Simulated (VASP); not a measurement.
The system is CuMo3.

```
CELL_PARAMETERS angstrom
3.80000 0.00000 0.00000
0.00000 3.80000 0.00000
0.00000 0.00000 3.80000
ATOMIC_POSITIONS crystal
Cu 0.00000 0.00000 0.00000
Mo 0.00000 0.50000 0.50000
Mo 0.50000 0.00000 0.50000
Mo 0.50000 0.50000 0.00000
```

| Property | Result |
| --- | --- |
| Program | VASP 6.6.1 |
| Task | relaxation of cell and atoms |
| Functional | PBE |
| Potentials or basis | VASP PAW PBE potentials, release 64 (Cu, Mo_sv) |
| Cutoff | 600 eV |
| k mesh | 7 × 7 × 7 |
| Occupations | fermi-dirac, width 0.05 eV |
| Spin | no spin polarisation |

At the start: pressure 20.9 GPa; volume 13.72 Å³/atom.

Task: How do energy, volume and symmetry change on relaxing?

Result: Over 4 steps the energy falls by 67.0 meV/atom and the volume is 14.83 Å³/atom (+8.1 %); space group Pm-3m (No. 221, to 0.1 Å) before and after.

The path:
| step | energy change (eV) | largest force (eV/Å) | pressure (GPa) | volume (Å³) |
| --- | --- | --- | --- | --- |
| 1 | 0.0000 | 0.0000 | 20.90 | 54.87 |
| 2 | 0.8150 | 0.0000 | -26.80 | 70.35 |
| 3 | -0.2672 | 0.0000 | -1.03 | 59.55 |
| 4 | -0.2681 | 0.0000 | -0.10 | 59.31 |

Final structure:
```yaml
crystal:
  lattice:
    - [3.89972, 0.00000, 0.00000]
    - [0.00000, 3.89972, 0.00000]
    - [0.00000, 0.00000, 3.89972]
  atoms:
    - { symbol: Cu, position: [0.00000, 0.00000, 0.00000] }
    - { symbol: Mo, position: [0.00000, 0.50000, 0.50000] }
    - { symbol: Mo, position: [0.50000, 0.00000, 0.50000] }
    - { symbol: Mo, position: [0.50000, 0.50000, 0.00000] }
```

The PBE cell relaxation behind this (4 atoms in its input) needed 5.2 min of wall time on one MPI rank of AMD EPYC 7R13. The command was `mpirun -np 1 vasp_std > vasp.out`. The host was shared, so the time is rough.
